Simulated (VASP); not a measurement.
# CsPbCl3 (Pm-3m) in VASP: notebook, part 2 of 2

VASP 6.6.1.

## Step 3: Relaxation of cell and atoms, PBEsol

This run uses another cell than the first one, of 36.65 Å³/atom, 1.030 times its volume.

INCAR

```
SYSTEM = CsPbCl3
PREC = Accurate ; ENCUT = 600
EDIFF = 1E-6 ; ISMEAR = 0
SIGMA = 0.02 ; LREAL = .False.
LASPH = .True. ; NELM = 80
ALGO = Normal ; ISIF = 3
LWAVE = .False. ; LCHARG = .False.
GGA = PS ; IBRION = 2
NSW = 100 ; EDIFFG = -0.005
```

KPOINTS

```
Automatic mesh
0
Gamma
  4 4 4
  0 0 0
```

POSCAR

```
CsPbCl3
1.0
    5.6798447700      0.0000000000      0.0000000000
    0.0000000000      5.6798447700      0.0000000000
    0.0000000000      0.0000000000      5.6798447700
Cs Pb Cl
1 1 3
Direct
    0.0000000000      0.0000000000      0.0000000000
    0.5000000000      0.5000000000      0.5000000000
    0.0000000000      0.5000000000      0.5000000000
    0.5000000000      0.0000000000      0.5000000000
    0.5000000000      0.5000000000      0.0000000000
```

Potentials or basis: VASP PAW PBE potentials, release 64 (Cs_sv, Pb_d, Cl).

Launch:

```
> cat potpaw_PBE.64/Cs_sv/POTCAR potpaw_PBE.64/Pb_d/POTCAR potpaw_PBE.64/Cl/POTCAR > POTCAR
> mpirun -np 1 vasp_std > vasp.out
```

OUTCAR:

```text
SYSTEM = CsPbCl3
   PREC = Accurate
   ENCUT = 600
   EDIFF = 1E-6
   ISMEAR = 0
   LREAL = .False.
   LASPH = .True.
   NELM = 80
   ISIF = 3
   GGA = PS
   IBRION = 2
   NSW = 100
   EDIFFG = -0.005

 ion  position               nearest neighbor table
   1  0.000  0.000  0.000-
   2  0.500  0.500  0.500-   3 2.84   4 2.84   5 2.84   5 2.84   4 2.84   3 2.84
   3  0.000  0.500  0.500-   2 2.84   2 2.84
   4  0.500  0.000  0.500-   2 2.84   2 2.84
   5  0.500  0.500  0.000-   2 2.84   2 2.84

  LATTYP: Found a simple cubic cell.
 ALAT       =     5.6798447700

  Lattice vectors:

 A1 = (   5.6798447700,   0.0000000000,   0.0000000000)
 A2 = (   0.0000000000,   5.6798447700,   0.0000000000)
 A3 = (   0.0000000000,   0.0000000000,   5.6798447700)

Analysis of symmetry for initial positions (statically):
=====================================================================
 Subroutine PRICEL returns:
 Original cell was already a primitive cell.

 Routine SETGRP: Setting up the symmetry group for a
 simple cubic supercell.

 Subroutine GETGRP returns: Found 48 space group operations
 (whereof 48 operations were pure point group operations)
 out of a pool of 48 trial point group operations.

The static configuration has the point symmetry O_h .

Analysis of symmetry for dynamics (positions and initial velocities):
=====================================================================
 Subroutine PRICEL returns:
 Original cell was already a primitive cell.

 Routine SETGRP: Setting up the symmetry group for a
 simple cubic supercell.

 Subroutine GETGRP returns: Found 48 space group operations
 (whereof 48 operations were pure point group operations)
 out of a pool of 48 trial point group operations.

The dynamic configuration has the point symmetry O_h .

 Subroutine INISYM returns: Found 48 space group operations
 (whereof 48 operations are pure point group operations),
 and found     1 'primitive' translations

----------------------------------------------------------------------------------------

                                     Primitive cell

  volume of cell :     183.2354

  direct lattice vectors                    reciprocal lattice vectors
     5.679844770  0.000000000  0.000000000     0.176061150  0.000000000  0.000000000
     0.000000000  5.679844770  0.000000000     0.000000000  0.176061150  0.000000000
     0.000000000  0.000000000  5.679844770     0.000000000  0.000000000  0.176061150

  length of vectors
     5.679844770  5.679844770  5.679844770     0.176061150  0.176061150  0.176061150

  position of ions in fractional coordinates (direct lattice)
     0.000000000  0.000000000  0.000000000
     0.500000000  0.500000000  0.500000000
     0.000000000  0.500000000  0.500000000
     0.500000000  0.000000000  0.500000000
     0.500000000  0.500000000  0.000000000

  ion indices of the primitive-cell ions
   primitive index   ion index
                 1           1
                 2           2
                 3           3
                 4           4
                 5           5

----------------------------------------------------------------------------------------

 KPOINTS: Automatic mesh

Automatic generation of k-mesh.
 Grid dimensions read from file:
 generate k-points for:    4    4    4

 Generating k-lattice:

  Cartesian coordinates                     Fractional coordinates (reciprocal lattice)
     0.044015287  0.000000000  0.000000000     0.250000000  0.000000000  0.000000000
     0.000000000  0.044015287  0.000000000     0.000000000  0.250000000  0.000000000
     0.000000000  0.000000000  0.044015287     0.000000000  0.000000000  0.250000000

  Length of vectors
     0.044015287  0.044015287  0.044015287

  Shift w.r.t. Gamma in fractional coordinates (k-lattice)
     0.000000000  0.000000000  0.000000000

 Subroutine IBZKPT returns following result:
 ===========================================

 Found     10 irreducible k-points:

 Following reciprocal coordinates:
            Coordinates               Weight
  0.000000  0.000000  0.000000      1.000000
  0.250000  0.000000  0.000000      6.000000
  0.500000  0.000000  0.000000      3.000000
  0.250000  0.250000  0.000000     12.000000
  0.500000  0.250000  0.000000     12.000000
  0.500000  0.500000  0.000000      3.000000
  0.250000  0.250000  0.250000      8.000000
  0.500000  0.250000  0.250000     12.000000
  0.500000  0.500000  0.250000      6.000000
  0.500000  0.500000  0.500000      1.000000
   k-points           NKPTS =     10   k-points in BZ     NKDIM =     10   number of bands    NBANDS=     26
   number of dos      NEDOS =    301   number of ions     NIONS =      5
   total plane-waves  NPLWV = 110592
   dimension x,y,z NGX =    48 NGY =   48 NGZ =   48
   dimension x,y,z NGXF=    96 NGYF=   96 NGZF=   96
   ions per type =               1   1   3
   NGX,Y,Z   is equivalent  to a cutoff of  14.05, 14.05, 14.05 a.u.
   NGXF,Y,Z  is equivalent  to a cutoff of  28.10, 28.10, 28.10 a.u.
 SYSTEM =  CsPbCl3
   PREC   = accura    normal or accurate (medium, high low for compatibility)
   ISTART =      0    job   : 0-new  1-cont  2-samecut
   ICHARG =      2    charge: 1-file 2-atom 10-const
   ISPIN  =      1    spin polarized calculation?
   LNONCOLLINEAR =      F non collinear calculations
   LSORBIT =      F    spin-orbit coupling
   LASPH  =      T    aspherical Exc in radial PAW
   ENCUT  =  600.0 eV  44.10 Ry    6.64 a.u.  11.34 11.34 11.34*2*pi/ulx,y,z
   NELM   =     80;   NELMIN=  2; NELMDL= -5     # of ELM steps
   EDIFF  = 0.1E-05   stopping-criterion for ELM
   LREAL  =      F    real-space projection
   EDIFFG = -.5E-02   stopping-criterion for IOM
   NSW    =    100    number of steps for IOM
   IBRION =      2    ionic relax: 0-MD 1-quasi-New 2-CG
   NFREE  =      1    steps in history (QN), initial steepest desc. (CG)
   ISIF   =      3    stress and relaxation
   ISYM   =      2    0-nonsym 1-usesym 2-fastsym
   POTIM  = 0.5000    time-step for ionic-motion
   TEBEG  =    0.0;   TEEND  =   0.0 temperature during run
   PSTRESS=    0.0 pullay stress
   NELECT =      44.0000    total number of electrons
   NUPDOWN=      -1.0000    fix difference up-down
   EMIN   =  10.00;   EMAX   =-10.00  energy-range for DOS
   EFERMI =   0.00;   METHOD = LEGACY
   ISMEAR =     0;   SIGMA  =   0.02  broadening in eV -4-tet -1-fermi 0-gaus
   EFERMI_NEDOS =   21; number of points for ismear=-14 and -15
   IALGO  =     38    algorithm
   IMIX   =      4    mixing-type and parameters
     AMIX     =   0.40;   BMIX     =  1.00
     AMIX_MAG =   1.60;   BMIX_MAG =  1.00
  volume/ion in A,a.u.               =      36.65       247.31
  Fermi-wavevector in a.u.,A,eV,Ry     =   1.017550  1.922891 14.087592  1.035409
  Thomas-Fermi vector in A             =   2.150958
   LORBIT       =      0    0 simple, 1 ext, 2 COOP (PROOUT), +10 PAW based schemes
   GGA     = PS    functional components
   LHFCALC =     F    Hartree Fock is set to
   AEXX    =    0.0000 exact exchange contribution
   IVDW    =     0    specifies the selected vdW correction
   LEPSILON=     F    determine dielectric tensor
   LRPA    =     F    only Hartree local field effects (RPA)
 conjugate gradient relaxation of ions
 non-spin polarized calculation
 Gauss-broadening in eV      SIGMA  =   0.02
  energy-cutoff  :      600.00
  volume of cell :      183.24
 maximum number of plane-waves:      6152
 NGX is ok and might be reduce to    48
   NGX = 23   NGY = 23   NGZ = 23

--------------------------------------- Ionic step        1  -------------------------------------------

 number of electron      44.0000001 magnetization

 Free energy of the ion-electron system (eV)
  ---------------------------------------------------
  ext. energy  EPLUGINS =         0.00000000
  ---------------------------------------------------
  free energy    TOTEN  =       -18.34939941 eV

  energy without entropy =      -18.34939941  energy(sigma->0) =      -18.34939941

------------------------ aborting loop because EDIFF is reached ----------------------------------------

  FORCE on cell =-STRESS in cart. coord.  units (eV):
  Direction    XX          YY          ZZ          XY          YZ          ZX
  --------------------------------------------------------------------------------------
  -------------------------------------------------------------------------------------
  Total       -0.7761680     -0.7761680     -0.7761680     -0.0000000     -0.0000000      0.0000000
  in kB       -6.7866725     -6.7866725     -6.7866725     -0.0000000     -0.0000000      0.0000000
  external PRESSURE =      -6.7866725 kB  Pullay stress =       0.0000000 kB
[... 63 lines left out ...]
  energy  without entropy=      -18.3600759282  energy(sigma->0) =      -18.36007593

--------------------------------------- Ionic step        3  -------------------------------------------

 number of electron      43.9999993 magnetization

 Free energy of the ion-electron system (eV)
  ---------------------------------------------------
  ext. energy  EPLUGINS =         0.00000000
  ---------------------------------------------------
  free energy    TOTEN  =       -18.36059897 eV

  energy without entropy =      -18.36059897  energy(sigma->0) =      -18.36059897

 E-fermi :   1.6786     XC(G=0):  -7.9588

 val. band max:        1.5727551111   @ k =   0.5000   0.5000   0.5000
 cond. band min:       3.4237542747   @ k =   0.5000   0.5000   0.5000
 fundamental gap:      1.8509991636
 Fermi energy:         1.6786157428

 k-point     1 :       0.0000    0.0000    0.0000
  band No.  band energies     occupation
      1     -19.7152      2.00000
      2     -15.1530      2.00000
      3     -15.1530      2.00000
      4     -14.9161      2.00000
      5     -14.9161      2.00000
      6     -14.9161      2.00000
[... 311 lines left out ...]
  FREE ENERGIE OF THE ION-ELECTRON SYSTEM (eV)
  ---------------------------------------------------
  free  energy   TOTEN  =       -18.3605989736 eV

  energy  without entropy=      -18.3605989736  energy(sigma->0) =      -18.36059897

 reached required accuracy - stopping structural energy minimisation
```

OSZICAR:

```text
N       E                     dE             d eps       ncg     rms          rms(c)
DAV:   1     0.443613851729E+03    0.44361E+03   -0.20974E+04   520   0.172E+03
DAV:   2     0.379255329095E+02   -0.40569E+03   -0.39585E+03   656   0.368E+02
DAV:   3    -0.167633227191E+02   -0.54689E+02   -0.54311E+02   646   0.141E+02
[... 24 lines left out ...]
DAV:   3    -0.183606161903E+02    0.17429E-02   -0.66389E-03   656   0.857E-01    0.997E-02
DAV:   4    -0.183605907185E+02    0.25472E-04   -0.23517E-04   780   0.132E-01    0.531E-02
DAV:   5    -0.183605948158E+02   -0.40972E-05   -0.44951E-05   616   0.676E-02    0.142E-02
DAV:   6    -0.183605987276E+02   -0.39119E-05   -0.47053E-06   546   0.181E-02    0.250E-03
DAV:   7    -0.183605989736E+02   -0.24591E-06   -0.55592E-07   334   0.752E-03
   3 F= -.18360599E+02 E0= -.18360599E+02  d E =-.111996E-01
```

CONTCAR:

```text
CsPbCl3
   1.00000000000000
     5.6258409916432583   -0.0000000000000000    0.0000000000000000
    -0.0000000000000000    5.6258409916432583    0.0000000000000000
    -0.0000000000000000   -0.0000000000000000    5.6258409916432583
  Cs              Pb              Cl
     1     1     3
Direct
     0.0000000000000000    0.0000000000000000    0.0000000000000000
     0.5000000000000000    0.5000000000000000    0.5000000000000000
     0.0000000000000000    0.5000000000000000    0.5000000000000000
     0.5000000000000000    0.0000000000000000    0.5000000000000000
     0.5000000000000000    0.5000000000000000    0.0000000000000000

  0.00000000E+00  0.00000000E+00  0.00000000E+00
  0.00000000E+00  0.00000000E+00  0.00000000E+00
  0.00000000E+00  0.00000000E+00  0.00000000E+00
  0.00000000E+00  0.00000000E+00  0.00000000E+00
  0.00000000E+00  0.00000000E+00  0.00000000E+00
```

Run time: 1.9 min. Hardware: 1 thread of AMD EPYC 7R13, shared host; peak memory 0.37 GiB.

Results:

```
Free energy                            : -18.3606 eV
Relaxed volume                         : 35.61 Å³/atom
Relaxed cell                           : a = 5.626 Å, b = 5.626 Å, c = 5.626 Å, α = 90.00°, β = 90.00°, γ = 90.00°
Space group after relaxing (to 0.05 Å) : Pm-3m (No. 221)
Energy gained by relaxing              : 2.2 meV/atom
Ionic steps                            : 3
Pressure after relaxing                : 0.0 GPa
Band gap on the k mesh                 : 1.85 eV, direct
```

Step by step:
| step | energy change (eV) | largest force (eV/Å) | pressure (GPa) | volume (Å³) |
| --- | --- | --- | --- | --- |
| 1 | 0.0000 | 0.0000 | -0.68 | 183.24 |
| 2 | -0.0107 | 0.0000 | -0.15 | 179.15 |
| 3 | -0.0112 | 0.0000 | 0.00 | 178.06 |

Final structure:
```
Cs Pb Cl
1.0
     5.62584    0.00000    0.00000
     0.00000    5.62584    0.00000
     0.00000    0.00000    5.62584
Cs Pb Cl
1 1 3
Direct
  0.00000 0.00000 0.00000
  0.50000 0.50000 0.50000
  0.00000 0.50000 0.50000
  0.50000 0.00000 0.50000
  0.50000 0.50000 0.00000
```

Caveat: the PAW data sets were made with another functional, which shifts forces and pressure a little; spin-orbit coupling is left out, which moves the levels of the heavy elements.
